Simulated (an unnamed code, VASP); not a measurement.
## One calculation of K2F, two programs

```
CELL_PARAMETERS angstrom
0.00000 5.08591 5.08591
5.08591 0.00000 5.08591
5.08591 5.08591 0.00000
ATOMIC_POSITIONS crystal
K 0.62500 0.62500 0.62500
K 0.12500 0.62500 0.62500
K 0.62500 0.12500 0.62500
K 0.62500 0.62500 0.12500
F 0.00000 0.00000 0.00000
F 0.25000 0.25000 0.25000
```

Change from the starting cell: species swapped into the TmCo2 type (Fd-3m, No. 227).

Alike in both runs: functional PBE; k mesh 4 × 4 × 4; occupations gaussian, width 0.1 eV; no spin polarisation.

The unnamed code relaxed the structure, and its values are those at the end. VASP's run is a single point on that final structure, the one shown.

```csv
,VASP,unnamed code
version,VASP 6.6.1,unnamed code
potentials or method,"VASP PAW PBE potentials, release 64 (K_sv, F)","scalar-relativistic, plane waves, PAW"
plane-wave cutoff (eV),520,420
valence electrons in the cell,50,50
```

```csv
,VASP,unnamed code,unnamed code less VASP
gap on the k mesh at the Fermi level (eV),none,none,-
pressure (GPa),0.2,0.3,+0.06
```

A gap of «none» marks a metal or a gap that the smearing closes.

How long it took:

|  | unnamed code | VASP |
| --- | --- | --- |
| wall time | 24 s | not given |
| run on | 1 thread | 1 core |
| processor | Arm Neoverse V1 | Intel Xeon 6975P-C (Granite Rapids) |
| launch command | `dft run input.yaml --threads 1 --pin off --max-ram 2048MiB --backend cpu --events-out ev --progress --plain --runs-dir out` | `mpirun -np 1 vasp_std > vasp.out` |

Each time is that of a single run on a shared host, so it is rough. The unnamed code's time covers its whole relaxation, of 7 steps. The unnamed code was a development build. These times show the scale of the cost.
